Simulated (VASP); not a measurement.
# InSe in VASP: single point with PBE+D3(BJ)

Aim: the single point of InSe with PBE+D3(BJ).

Program: VASP 6.6.1. These are calculated values, not measurements. Logs are shortened: lines on timing, memory, paths and dates and some standing lists are left out, and cuts for length are marked.

## (1) The cell of the first run

The cell holds a slab with vacuum, 8 atoms: a = 4.027 Å, b = 4.027 Å, c = 28.271 Å, α = 90.00°, β = 90.00°, γ = 120.00°.

## (2) Single point, PBE+D3(BJ) (layers slid over each other)

The input, INCAR:

```
  PREC = Accurate
  ENCUT = 520
  EDIFF = 1E-6
  ISMEAR = 0
  SIGMA = 0.05
  LREAL = F
  LASPH = T
  NELM = 100
  ALGO = Normal
  ISIF = 2
  LWAVE = F
  LCHARG = T
  LDIPOL = T
  IDIPOL = 3
  DIPOL = 0.5 0.5 0.413
  GGA = PE
  IVDW = 12
  LELF = T
  LVHAR = T
  LVACPOTAV = T
  NBANDS = 48
```

The input, KPOINTS:

```
Automatic mesh
0
Gamma
  9 9 1
```

The input, POSCAR:

```
InSe
1.0
    4.0266103653      0.0000000000      0.0000000000
   -2.0133051827      3.4871468675      0.0000000000
    0.0000000000      0.0000000000     28.2707107737
Se In
4 4
Direct
    0.0000000000      0.0000000000      0.1591753400
    0.0000000000      0.0000000000      0.3496677344
    0.0000000000      0.2222222222      0.4755931145
    0.0000000000      0.2222222222      0.6660855089
    0.6666666667      0.3333333333      0.2049979902
    0.6666666667      0.3333333333      0.3038451596
    0.6666666667      0.5555555556      0.5214157648
    0.6666666667      0.5555555556      0.6202629341
```

Potentials or basis: VASP PAW PBE potentials, release 64 (Se, In_d).

Run with:

```sh
$ cat potpaw_PBE.64/Se/POTCAR potpaw_PBE.64/In_d/POTCAR > POTCAR
$ mpirun -np 1 vasp_std > vasp.out
```

OUTCAR:

```text
PREC = Accurate
   ENCUT = 520
   EDIFF = 1E-6
   ISMEAR = 0
   LREAL = F
   LASPH = T
   NELM = 100
   ISIF = 2
   GGA = PE
   IVDW = 12
 IVDW          = 12

 ion  position               nearest neighbor table
   1  0.000  0.000  0.159-   5 2.66   5 2.66   5 2.66
   2  0.000  0.000  0.350-   6 2.66   6 2.66   6 2.66
   3  0.000  0.222  0.476-   7 2.66   7 2.66   7 2.66
   4  0.000  0.222  0.666-   8 2.66   8 2.66   8 2.66
   5  0.667  0.333  0.205-   1 2.66   1 2.66   1 2.66   6 2.79
   6  0.667  0.333  0.304-   2 2.66   2 2.66   2 2.66   5 2.79
   7  0.667  0.556  0.521-   3 2.66   3 2.66   3 2.66   8 2.79
   8  0.667  0.556  0.620-   4 2.66   4 2.66   4 2.66   7 2.79

  LATTYP: Found a hexagonal cell.
 ALAT       =     4.0266103653
 C/A-ratio  =     7.0209700490

  Lattice vectors:

 A1 = (   4.0266103653,   0.0000000000,   0.0000000000)
 A2 = (  -2.0133051827,   3.4871468675,   0.0000000000)
 A3 = (   0.0000000000,   0.0000000000,  28.2707107737)

Analysis of symmetry for initial positions (statically):
=====================================================================
 Subroutine PRICEL returns:
 Original cell was already a primitive cell.

 Routine SETGRP: Setting up the symmetry group for a
 hexagonal supercell.

 Subroutine GETGRP returns: Found  2 space group operations
 (whereof  1 operations were pure point group operations)
 out of a pool of 24 trial point group operations.

The static configuration has the point symmetry C_1 .
 The point group associated with its full space group is C_2 .

Analysis of symmetry for dynamics (positions and initial velocities):
=====================================================================
 Subroutine PRICEL returns:
 Original cell was already a primitive cell.

 Routine SETGRP: Setting up the symmetry group for a
 hexagonal supercell.

 Subroutine GETGRP returns: Found  2 space group operations
 (whereof  1 operations were pure point group operations)
 out of a pool of 24 trial point group operations.

The dynamic configuration has the point symmetry C_1 .
 The point group associated with its full space group is C_2 .

 Subroutine INISYM returns: Found  2 space group operations
 (whereof  1 operations are pure point group operations),
 and found     1 'primitive' translations

----------------------------------------------------------------------------------------

                                     Primitive cell

  volume of cell :     396.9598

  direct lattice vectors                    reciprocal lattice vectors
     4.026610365  0.000000000  0.000000000     0.248347843  0.143383694  0.000000000
    -2.013305183  3.487146867  0.000000000     0.000000000  0.286767388  0.000000000
     0.000000000  0.000000000 28.270710774     0.000000000  0.000000000  0.035372298

  length of vectors
     4.026610365  4.026610365 28.270710774     0.286767388  0.286767388  0.035372298

  position of ions in fractional coordinates (direct lattice)
     0.000000000  0.000000000  0.159175340
     0.000000000  0.000000000  0.349667734
     0.000000000  0.222222222  0.475593115
     0.000000000  0.222222222  0.666085509
     0.666666667  0.333333333  0.204997990
     0.666666667  0.333333333  0.303845160
     0.666666667  0.555555556  0.521415765
     0.666666667  0.555555556  0.620262934

  ion indices of the primitive-cell ions
   primitive index   ion index
                 1           1
                 2           2
                 3           3
                 4           4
                 5           5
                 6           6
                 7           7
                 8           8

----------------------------------------------------------------------------------------

 KPOINTS: Automatic mesh

Automatic generation of k-mesh.
 Grid dimensions read from file:
 generate k-points for:    9    9    1

 Generating k-lattice:

  Cartesian coordinates                     Fractional coordinates (reciprocal lattice)
     0.027594205  0.015931522  0.000000000     0.111111111  0.000000000  0.000000000
     0.000000000  0.031863043  0.000000000     0.000000000  0.111111111  0.000000000
     0.000000000  0.000000000  0.035372298     0.000000000  0.000000000  1.000000000

  Length of vectors
     0.031863043  0.031863043  0.035372298

  Shift w.r.t. Gamma in fractional coordinates (k-lattice)
     0.000000000  0.000000000  0.000000000

 Subroutine IBZKPT returns following result:
 ===========================================

 Found     25 irreducible k-points:

 Following reciprocal coordinates:
            Coordinates               Weight
  0.000000  0.000000  0.000000      1.000000
  0.111111  0.000000  0.000000      2.000000
  0.000000  0.111111  0.000000      4.000000
  0.222222 -0.000000  0.000000      2.000000
  0.000000  0.222222  0.000000      4.000000
  0.333333  0.000000  0.000000      2.000000
[... 16 lines left out ...]
 -0.222222 -0.444444  0.000000      4.000000
  0.444444  0.333333  0.000000      4.000000
   k-points           NKPTS =     25   k-points in BZ     NKDIM =     25   number of bands    NBANDS=     48
   number of dos      NEDOS =    301   number of ions     NIONS =      8
   total plane-waves  NPLWV = 189000
   dimension x,y,z NGX =    30 NGY =   30 NGZ =  210
   dimension x,y,z NGXF=    60 NGYF=   60 NGZF=  420
   ions per type =               4   4
   NGX,Y,Z   is equivalent  to a cutoff of  12.39, 12.39, 12.35 a.u.
   NGXF,Y,Z  is equivalent  to a cutoff of  24.77, 24.77, 24.70 a.u.
 SYSTEM =  unknown system
   PREC   = accura    normal or accurate (medium, high low for compatibility)
   ISTART =      0    job   : 0-new  1-cont  2-samecut
   ICHARG =      2    charge: 1-file 2-atom 10-const
   ISPIN  =      1    spin polarized calculation?
   LNONCOLLINEAR =      F non collinear calculations
   LSORBIT =      F    spin-orbit coupling
   LASPH  =      T    aspherical Exc in radial PAW
   ENCUT  =  520.0 eV  38.22 Ry    6.18 a.u.   7.49  7.49 52.56*2*pi/ulx,y,z
   NELM   =    100;   NELMIN=  2; NELMDL= -5     # of ELM steps
   EDIFF  = 0.1E-05   stopping-criterion for ELM
   LREAL  =      F    real-space projection
   EDIFFG = 0.1E-04   stopping-criterion for IOM
   NSW    =      0    number of steps for IOM
   IBRION =     -1    ionic relax: 0-MD 1-quasi-New 2-CG
   NFREE  =      0    steps in history (QN), initial steepest desc. (CG)
   ISIF   =      2    stress and relaxation
   ISYM   =      2    0-nonsym 1-usesym 2-fastsym
   POTIM  = 0.5000    time-step for ionic-motion
   TEBEG  =    0.0;   TEEND  =   0.0 temperature during run
   PSTRESS=    0.0 pullay stress
   NELECT =      76.0000    total number of electrons
   NUPDOWN=      -1.0000    fix difference up-down
   EMIN   =  10.00;   EMAX   =-10.00  energy-range for DOS
   EFERMI =   0.00;   METHOD = LEGACY
   ISMEAR =     0;   SIGMA  =   0.05  broadening in eV -4-tet -1-fermi 0-gaus
   EFERMI_NEDOS =   21; number of points for ismear=-14 and -15
   IALGO  =     38    algorithm
   IMIX   =      4    mixing-type and parameters
     AMIX     =   0.40;   BMIX     =  1.00
     AMIX_MAG =   1.60;   BMIX_MAG =  1.00
  volume/ion in A,a.u.               =      49.62       334.85
  Fermi-wavevector in a.u.,A,eV,Ry     =   0.943548  1.783047 12.113024  0.890282
  Thomas-Fermi vector in A             =   2.071266
   LORBIT       =      0    0 simple, 1 ext, 2 COOP (PROOUT), +10 PAW based schemes
   GGA     = PE    functional components
   LHFCALC =     F    Hartree Fock is set to
   AEXX    =    0.0000 exact exchange contribution
   IVDW    =    12    specifies the selected vdW correction
   LEPSILON=     F    determine dielectric tensor
   LRPA    =     F    only Hartree local field effects (RPA)
 non-spin polarized calculation
 Gauss-broadening in eV      SIGMA  =   0.05
  energy-cutoff  :      520.00
  volume of cell :      396.96
 maximum number of plane-waves:     10749
 NGX is ok and might be reduce to    30

 number of electron      75.9999999 magnetization

 dipolmoment           0.000000      0.000000     -0.000026 electrons x Angstroem

 Free energy of the ion-electron system (eV)
  ---------------------------------------------------
  ext. energy  EPLUGINS =         0.00000000
  ---------------------------------------------------
  free energy    TOTEN  =       -28.37521568 eV

  energy without entropy =      -28.37521568  energy(sigma->0) =      -28.37521568

 E-fermi :   0.0249     XC(G=0):  -5.6830

 val. band max:       -0.2128102132   @ k =   0.1111   0.0000   0.0000
 cond. band min:       0.9504713261   @ k =   0.0000   0.0000   0.0000
 fundamental gap:      1.1632815393
 Fermi energy:         0.0248845838

 k-point     1 :       0.0000    0.0000    0.0000
  band No.  band energies     occupation
      1     -14.5151      2.00000
      2     -14.5149      2.00000
      3     -14.3322      2.00000
      4     -14.3320      2.00000
      5     -14.3314      2.00000
      6     -14.3313      2.00000
[... 40 lines left out ...]
     47       5.0314      0.00000
     48       5.2199      0.00000

 k-point     2 :       0.1111    0.0000    0.0000
  band No.  band energies     occupation
      1     -14.5146      2.00000
      2     -14.5142      2.00000
      3     -14.3725      2.00000
      4     -14.3709      2.00000
      5     -14.3299      2.00000
      6     -14.3298      2.00000
[... 40 lines left out ...]
     47       5.0887      0.00000
     48       5.2084      0.00000

 k-point     3 :       0.0000    0.1111    0.0000
  band No.  band energies     occupation
      1     -14.5146      2.00000
      2     -14.5142      2.00000
      3     -14.3725      2.00000
      4     -14.3707      2.00000
      5     -14.3302      2.00000
      6     -14.3297      2.00000
[... 1060 lines left out ...]
     47       5.2515      0.00000
     48       5.3607      0.00000

 k-point    24 :       0.4444    0.3333    0.0000
  band No.  band energies     occupation
      1     -14.6233      2.00000
      2     -14.6180      2.00000
      3     -14.5231      2.00000
      4     -14.5191      2.00000
      5     -14.4581      2.00000
      6     -14.4579      2.00000
[... 40 lines left out ...]
     47       5.2482      0.00000
     48       5.3588      0.00000

 [... further k-points ...]

------------------------ aborting loop because EDIFF is reached ----------------------------------------

 Edisp (eV)   -1.98613

 E8    (eV) :    -0.9308

  FORCE on cell =-STRESS in cart. coord.  units (eV):
  Direction    XX          YY          ZZ          XY          YZ          ZX
  --------------------------------------------------------------------------------------
  -------------------------------------------------------------------------------------
  Total      -0.06526    -0.03814    -0.03918    -0.02349     0.14899    -0.08602
  in kB      -0.26341    -0.15393    -0.15814    -0.09481     0.60134    -0.34718
  external pressure =       -0.19 kB  Pullay stress =        0.00 kB

 VOLUME and BASIS-vectors are now :
 -----------------------------------------------------------------------------
  energy-cutoff  :      520.00
  volume of cell :      396.96
      direct lattice vectors                 reciprocal lattice vectors
     4.026610365  0.000000000  0.000000000     0.248347843  0.143383694  0.000000000
    -2.013305183  3.487146867  0.000000000     0.000000000  0.286767388  0.000000000
     0.000000000  0.000000000 28.270710774     0.000000000  0.000000000  0.035372298

 POSITION                                       TOTAL-FORCE (eV/Angst)
 -----------------------------------------------------------------------------------
      0.00000      0.00000      4.50000         0.000241     -0.000963     -0.011669
      0.00000      0.00000      9.88536         0.018710     -0.036414      0.012377
     -0.44740      0.77492     13.44536        -0.022181      0.034410     -0.012377
     -0.44740      0.77492     18.83071        -0.000713      0.000690      0.011669
      2.01331      1.16238      5.79544         0.001059     -0.002885      0.011373
      2.01331      1.16238      8.58992         0.000653      0.004473     -0.005824
      1.56590      1.93730     14.74079         0.004200     -0.001671      0.005824
      1.56590      1.93730     17.53527        -0.001969      0.002360     -0.011373
 -----------------------------------------------------------------------------------
    total drift:                                0.000139     -0.000098     -0.003186

  FREE ENERGIE OF THE ION-ELECTRON SYSTEM (eV)
  ---------------------------------------------------
  free  energy   TOTEN  =       -30.3613458489 eV

  energy  without entropy=      -30.3613458489  energy(sigma->0) =      -30.36134585

 vacuum level on the upper side and lower side of the slab         5.496         5.497
```

Wall time 16 min (1 thread of Intel Xeon (Emerald Rapids), shared host); peak memory 0.66 GiB.

What came out:

* Free energy: -30.3613 eV
* Largest force: 0.043 eV/Å
* Band gap on the k mesh: 1.16 eV (least direct gap 1.21 eV)
* Dispersion energy per atom: -0.248 eV

Forces on the atoms (eV/Å):
```
Se   0.000 -0.001 -0.012
Se   0.019 -0.036  0.012
Se  -0.022  0.034 -0.012
Se  -0.001  0.001  0.012
In   0.001 -0.003  0.011
In   0.001  0.004 -0.006
In   0.004 -0.002  0.006
In  -0.002  0.002 -0.011
```

Levels at points of the mesh, in eV from the valence-band top:
```tsv
k point	band 36	band 37	band 38	band 39	band 40	band 41
(0.00, 0.00, 0.00)	-0.65	-0.64	-0.05	1.16	1.64	2.50
```

Caveat: the cell differs from its parent crystal (layers slid over each other); spin-orbit coupling is left out, which moves the levels of the heavy elements.
